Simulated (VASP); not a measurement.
# MoS2 in VASP: single point with PBEsol+D4

Aim: the single point of MoS2 with PBEsol+D4.

Program: VASP 6.6.1. These are calculated values, not measurements. Logs are shortened: lines on timing, memory, paths and dates and some standing lists are left out, and cuts for length are marked.

## (1) The cell of the first run

The cell holds a slab with vacuum, 3 atoms: a = 3.125 Å, b = 3.125 Å, c = 21.320 Å, α = 90.00°, β = 90.00°, γ = 120.00°.

## (2) Single point, PBEsol+D4

The input, INCAR:

```
SYSTEM = MoS2
PREC = Accurate ; ENCUT = 400
EDIFF = 1E-6 ; ISMEAR = 0
SIGMA = 0.04 ; LREAL = .FALSE.
LASPH = .TRUE. ; NELM = 120
ALGO = Normal ; ISIF = 2
LWAVE = .FALSE. ; LCHARG = .FALSE.
LDIPOL = .TRUE. ; IDIPOL = 3
DIPOL = 0.5 0.5 0.430 ; GGA = PS
IVDW = 13 ; NBANDS = 20
GGA_COMPAT = .FALSE. ; NELMDL = -8
```

The input, KPOINTS:

```
regular mesh
0
G
  12 12 1
  0 0 0
```

The input, POSCAR:

```
MoS2
1.0
    3.1251710999      0.0000000000      0.0000000000
   -1.5625855500      2.7064775637      0.0000000000
    0.0000000000      0.0000000000     21.3200000000
S Mo
2 1
Direct
    0.6666666667      0.3333333333      0.3563136112
    0.6666666667      0.3333333333      0.5027611262
    0.3333333333      0.6666666667      0.4295630288
```

Potentials or basis: VASP PAW PBE potentials, release 64 (S, Mo_sv).

Run with:

```console
$ cat potpaw_PBE.64/S/POTCAR potpaw_PBE.64/Mo_sv/POTCAR > POTCAR
$ mpirun -np 1 vasp_std > vasp.out
```

OUTCAR:

```text
SYSTEM = MoS2
   PREC = Accurate
   ENCUT = 400
   EDIFF = 1E-6
   ISMEAR = 0
   LREAL = .FALSE.
   LASPH = .TRUE.
   NELM = 120
   ISIF = 2
   GGA = PS
   IVDW = 13
   NELMDL = -8

 ion  position               nearest neighbor table
   1  0.667  0.333  0.356-   3 2.39   3 2.39   3 2.39
   2  0.667  0.333  0.503-   3 2.39   3 2.39   3 2.39
   3  0.333  0.667  0.430-   2 2.39   2 2.39   2 2.39   1 2.39   1 2.39   1 2.39

  LATTYP: Found a hexagonal cell.
 ALAT       =     3.1251710999
 C/A-ratio  =     6.8220264806

  Lattice vectors:

 A1 = (   3.1251710999,   0.0000000000,   0.0000000000)
 A2 = (  -1.5625855500,   2.7064775637,   0.0000000000)
 A3 = (   0.0000000000,   0.0000000000,  21.3200000000)

Analysis of symmetry for initial positions (statically):
=====================================================================
 Subroutine PRICEL returns:
 Original cell was already a primitive cell.

 Routine SETGRP: Setting up the symmetry group for a
 hexagonal supercell.

 Subroutine GETGRP returns: Found  6 space group operations
 (whereof  6 operations were pure point group operations)
 out of a pool of 24 trial point group operations.

The static configuration has the point symmetry C_3v.

Analysis of symmetry for dynamics (positions and initial velocities):
=====================================================================
 Subroutine PRICEL returns:
 Original cell was already a primitive cell.

 Routine SETGRP: Setting up the symmetry group for a
 hexagonal supercell.

 Subroutine GETGRP returns: Found  6 space group operations
 (whereof  6 operations were pure point group operations)
 out of a pool of 24 trial point group operations.

The dynamic configuration has the point symmetry C_3v.

 Subroutine INISYM returns: Found  6 space group operations
 (whereof  6 operations are pure point group operations),
 and found     1 'primitive' translations

----------------------------------------------------------------------------------------

                                     Primitive cell

  volume of cell :     180.3289
[... 83 lines left out ...]
   ENCUT  =  400.0 eV  29.40 Ry    5.42 a.u.   5.10  5.10 34.77*2*pi/ulx,y,z
   NELM   =    120;   NELMIN=  2; NELMDL= -8     # of ELM steps
   EDIFF  = 0.1E-05   stopping-criterion for ELM
   LREAL  =      F    real-space projection
   EDIFFG = 0.1E-04   stopping-criterion for IOM
   NSW    =      0    number of steps for IOM
   IBRION =     -1    ionic relax: 0-MD 1-quasi-New 2-CG
   NFREE  =      0    steps in history (QN), initial steepest desc. (CG)
   ISIF   =      2    stress and relaxation
   ISYM   =      2    0-nonsym 1-usesym 2-fastsym
   POTIM  = 0.5000    time-step for ionic-motion
   TEBEG  =    0.0;   TEEND  =   0.0 temperature during run
   PSTRESS=    0.0 pullay stress
   NELECT =      26.0000    total number of electrons
   NUPDOWN=      -1.0000    fix difference up-down
   EMIN   =  10.00;   EMAX   =-10.00  energy-range for DOS
   EFERMI =   0.00;   METHOD = LEGACY
   ISMEAR =     0;   SIGMA  =   0.04  broadening in eV -4-tet -1-fermi 0-gaus
   EFERMI_NEDOS =   21; number of points for ismear=-14 and -15
   IALGO  =     38    algorithm
   IMIX   =      4    mixing-type and parameters
     AMIX     =   0.40;   BMIX     =  1.00
     AMIX_MAG =   1.60;   BMIX_MAG =  1.00
  volume/ion in A,a.u.               =      60.11       405.64
  Fermi-wavevector in a.u.,A,eV,Ry     =   0.858442  1.622220 10.026434  0.736922
  Thomas-Fermi vector in A             =   1.975647
   LORBIT       =      0    0 simple, 1 ext, 2 COOP (PROOUT), +10 PAW based schemes
   GGA     = PS    functional components
   LHFCALC =     F    Hartree Fock is set to
   AEXX    =    0.0000 exact exchange contribution
   IVDW    =    13    specifies the selected vdW correction
   LEPSILON=     F    determine dielectric tensor
   LRPA    =     F    only Hartree local field effects (RPA)
 non-spin polarized calculation
 Gauss-broadening in eV      SIGMA  =   0.04
  energy-cutoff  :      400.00
  volume of cell :      180.33
 maximum number of plane-waves:      3299
   NGX = 11   NGY = 11   NGZ = 69

 dipolmoment           0.000000      0.000000     -0.000000 electrons x Angstroem

 number of electron      26.0000003 magnetization

 dipolmoment           0.000000      0.000000      0.000040 electrons x Angstroem

 Free energy of the ion-electron system (eV)
  ---------------------------------------------------
  ext. energy  EPLUGINS =         0.00000000
  ---------------------------------------------------
  free energy    TOTEN  =       -23.42038228 eV

  energy without entropy =      -23.42038228  energy(sigma->0) =      -23.42038228

 E-fermi :  -1.8284     XC(G=0):  -3.6754

 val. band max:       -2.1606364240   @ k =   0.3333   0.3333   0.0000
 cond. band min:      -0.2933237250   @ k =   0.3333   0.3333   0.0000
 fundamental gap:      1.8673126990
 Fermi energy:        -1.8283669558

 k-point     1 :       0.0000    0.0000    0.0000
  band No.  band energies     occupation
      1     -62.8431      2.00000
      2     -37.0705      2.00000
      3     -36.7857      2.00000
      4     -36.7857      2.00000
      5     -16.4388      2.00000
      6     -15.0764      2.00000
[... 426 lines left out ...]
     19       5.4669      0.00000
     20       7.5213      0.00000

------------------------ aborting loop because EDIFF is reached ----------------------------------------

 vacuum level on the upper side and lower side of the slab       (xc-potential included)        -0.205        -0.206

  DFT-D4 for vdW energy calculation

  Edisp (eV):   -0.51484

  FORCE on cell =-STRESS in cart. coord.  units (eV):
  Direction    XX          YY          ZZ          XY          YZ          ZX
  --------------------------------------------------------------------------------------
  -------------------------------------------------------------------------------------
  Total      -0.08502    -0.08502    -0.09468     0.00000     0.00000    -0.00000
  in kB      -0.75541    -0.75541    -0.84121     0.00000     0.00000    -0.00000
  external pressure =       -0.78 kB  Pullay stress =        0.00 kB

 VOLUME and BASIS-vectors are now :
 -----------------------------------------------------------------------------
  energy-cutoff  :      400.00
  volume of cell :      180.33
      direct lattice vectors                 reciprocal lattice vectors
     3.125171100  0.000000000  0.000000000     0.319982480  0.184741971  0.000000000
    -1.562585550  2.706477564  0.000000000     0.000000000  0.369483942  0.000000000
     0.000000000  0.000000000 21.320000000     0.000000000  0.000000000  0.046904315

 POSITION                                       TOTAL-FORCE (eV/Angst)
 -----------------------------------------------------------------------------------
      1.56259      0.90216      7.59661         0.000000     -0.000000      0.005381
      1.56259      0.90216     10.71887        -0.000000     -0.000000      0.012814
     -0.00000      1.80432      9.15828         0.000000      0.000000     -0.018196
 -----------------------------------------------------------------------------------
    total drift:                                0.000001     -0.000000      0.000383

  FREE ENERGIE OF THE ION-ELECTRON SYSTEM (eV)
  ---------------------------------------------------
  free  energy   TOTEN  =       -23.9352251344 eV

  energy  without entropy=      -23.9352251344  energy(sigma->0) =      -23.93522513

 vacuum level on the upper side and lower side of the slab         3.584         3.582
```

stdout:

```text
POSCAR found type information on POSCAR S Mo
 POSCAR found :  2 types and       3 ions
 scaLAPACK will be used
 -----------------------------------------------------------------------------
|                                                                             |
|                                                                             |
|     You enforced a specific xc type in the INCAR file but a different       |
|     I HOPE YOU KNOW WHAT YOU ARE DOING!                                     |
|                                                                             |
 -----------------------------------------------------------------------------

 LDA part: xc-table for (Slater+PW92), standard interpolation
 POSCAR, INCAR and KPOINTS ok, starting setup
 FFT: planning ... GRIDC
 FFT: planning ... GRID_SOFT
 FFT: planning ... GRID
 WAVECAR not read
 entering main loop
```

It took 68 s on 1 thread of Intel Xeon (Emerald Rapids), shared host; peak memory 0.24 GiB.

What came out:

```
Free energy                : -23.9352 eV
Largest force              : 0.018 eV/Å
Band gap on the k mesh     : 1.87 eV
Dispersion energy per atom : -0.172 eV
```

Forces on the atoms (eV/Å):
```
S    0.000  0.000  0.005
S    0.000  0.000  0.013
Mo   0.000  0.000 -0.018
```

Levels at points of the mesh, in eV from the valence-band top:
| k point | band 10 | band 11 | band 12 | band 13 | band 14 | band 15 | band 16 | band 17 |
| --- | --- | --- | --- | --- | --- | --- | --- | --- |
| (0.00, 0.00, 0.00) | -1.91 | -1.43 | -1.43 | -0.13 | 2.94 | 2.94 | 3.20 | 3.20 |
| (0.50, 0.00, 0.00) | -3.21 | -1.98 | -0.85 | -0.67 | 2.47 | 2.96 | 3.98 | 4.52 |

Caveat: the PAW data sets were made with another functional, which shifts forces and pressure a little.
